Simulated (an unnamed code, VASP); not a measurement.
One calculation of SnO2, two programs

Contents of INCAR:

```
SYSTEM = SnO2
ALGO     = Normal         ! electronic algorithm
EDIFF    = 1E-6           ! SCF threshold, eV
ENCUT    = 520            ! plane-wave cutoff, eV
GGA      = PE             ! functional
ISIF     = 2              ! what is computed and relaxed
ISMEAR   = 0              ! smearing method
LASPH    = .True.         ! aspherical terms in the spheres
LCHARG   = .True.         ! write CHGCAR
LELF     = .True.         ! ELF
LREAL    = .False.        ! projectors in reciprocal space
LVHAR    = .True.       
LWAVE    = .False.        ! write WAVECAR
NBANDS   = 35             ! bands
NELM     = 60             ! most SCF steps
PREC     = Accurate       ! precision mode
SIGMA    = 0.05           ! smearing width, eV
```

The input KPOINTS:

```
k-points
0
Gamma
  6 6 8
  0 0 0
```

Contents of POSCAR:

```
SnO2
1.0
    4.8023404495      0.0000000000      0.0000000000
    0.0000000000      4.8023540414      0.0000000000
    0.0000000000      0.0000000000      3.2723147823
Sn O
2 4
Direct
    0.5000000000      0.5000000000      0.5000000000
    0.0000000000      0.0000000000      0.0000000000
    0.3285422861      0.3286001785      0.0000000000
    0.8285422861      0.1713998215      0.5000000000
    0.1714577139      0.8286001785      0.5000000000
    0.6714577139      0.6713998215      0.0000000000
```

Input for the unnamed code:

```yaml
crystal:
  lattice:
    - [4.8023404495, 0.0, 0.0]
    - [0.0, 4.8023540414, 0.0]
    - [0.0, 0.0, 3.2723147823]
  atoms:
    - { symbol: Sn, position: [0.5, 0.5, 0.5] }
    - { symbol: Sn, position: [0.0, 0.0, 0.0] }
    - { symbol: O, position: [0.3285422861, 0.3286001785, 0.0] }
    - { symbol: O, position: [0.8285422861, 0.1713998215, 0.5] }
    - { symbol: O, position: [0.1714577139, 0.8286001785, 0.5] }
    - { symbol: O, position: [0.6714577139, 0.6713998215, 0.0] }
basis:
  ecutwfc: 520.0
kpoints:
  mp_grid: { grid: [6, 6, 8] }
hamiltonian:
  xc: pbe
  pseudopotentials: { kind: paw, paw: { folder: soft_1 } }
scf:
  occupations: { method: gaussian, width: 0.05 }
output:
  forces: true
  stress: true
  eigenvalues: true
```

Alike in both runs: task single point; functional PBE; k mesh 6 × 6 × 8; occupations gaussian, width 0.05 eV; no spin polarisation.

```csv
,VASP,unnamed code
version,VASP 6.6.1,unnamed code
potentials or method,"VASP PAW PBE potentials, release 64 (Sn_d, O)","scalar-relativistic, plane waves, PAW"
plane-wave cutoff (eV),520,520
valence electrons in the cell,52,52
```

|  | VASP | unnamed code | unnamed code less VASP |
| --- | --- | --- | --- |
| gap on the k mesh at the Fermi level (eV) | 0.95 | 0.96 | +0.012 |
| least direct gap on the mesh (eV) | 0.95 | 0.96 | +0.012 |
| pressure (GPa) | 9.1 | 8.4 | -0.67 |
| traceless stress, the component that is largest in VASP (GPa) | 1.86 | 1.23 | -0.629 |
| rms of the force components (eV/Å) | 1.682 | 1.654 | -0.0276 |

Atom by atom the forces differ by 0.028 eV/Å (rms over components). The functional is the same, so the differences come from potentials, cutoffs and numerics.

Cost of the runs:

- unnamed code: 2.8 s of wall time on 2 threads of an AMD EPYC 9R45 (Zen 5), started by `dft run input.yaml --threads 2 --pin off --max-ram 4096MiB --backend cpu --events-out ev --progress --plain --runs-dir out`.

Each run was timed once on a host shared with other jobs, which can slow it. A time includes anything else that the run computed. The unnamed code was a development build.
